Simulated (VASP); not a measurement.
Input of a VASP 6.6.1 run:

The input INCAR:

```
SYSTEM = BaAs
PREC = Accurate ; ENCUT = 510
EDIFF = 1E-7 ; ISMEAR = 0
SIGMA = 0.1 ; LREAL = .FALSE.
LASPH = .TRUE. ; NELM = 120
ALGO = Normal ; ISIF = 3
LWAVE = .FALSE. ; LCHARG = .FALSE.
GGA = PE ; IBRION = 2
NSW = 90 ; EDIFFG = -0.04
GGA_COMPAT = .FALSE. ; NELMIN = 4
```

KPOINTS

```
Automatic mesh
0
G
  4 4 4
  0 0 0
```

File POSCAR:

```
BaAs
1.0
    2.1344094600     -6.1073581800      0.0000000000
    2.1344094600      6.1073581800      0.0000000000
    0.0000000000      0.0000000000      4.7142446400
Ba As
2 2
Direct
    0.3565043900      0.6434956100      0.2500000000
    0.6434956100      0.3565043900      0.7500000000
    0.8868549900      0.1131450100      0.7500000000
    0.1131450100      0.8868549900      0.2500000000
```

Potentials or basis: VASP PAW PBE potentials, release 64 (Ba_sv, As_d).

Command:

```bash
$ cat potpaw_PBE.64/Ba_sv/POTCAR potpaw_PBE.64/As_d/POTCAR > POTCAR
$ mpirun -np 1 vasp_std > vasp.out
```

Question: Estimate the space group after relaxing (to 0.1 Å).

Answer: Cmcm (No. 63).

Question: Predict the relaxed cell.

Answer: a = 6.591 Å, b = 6.591 Å, c = 4.551 Å, α = 90.00°, β = 90.00°, γ = 136.87°.

Question: Predict the band gap on the k mesh.

Answer: Zero (bands 25 and 26 overlap by 0.79 eV).

Forces on the atoms (eV/Å):
```
Ba   0.000  0.020  0.000
Ba   0.000 -0.020  0.000
As   0.000  0.018  0.000
As   0.000 -0.018  0.000
```

Caveat: the k points lie up to 0.35 Å⁻¹ apart in the final cell, too coarse for converged energies and pressures of a metal; spin-orbit coupling is left out, which moves the levels of the heavy elements.

The PBE cell relaxation behind this (4 atoms in its input) needed 30 min (wall time) on one MPI rank of Intel Xeon Platinum 8259CL (Skylake/Cascade Lake). The host was shared with other jobs.
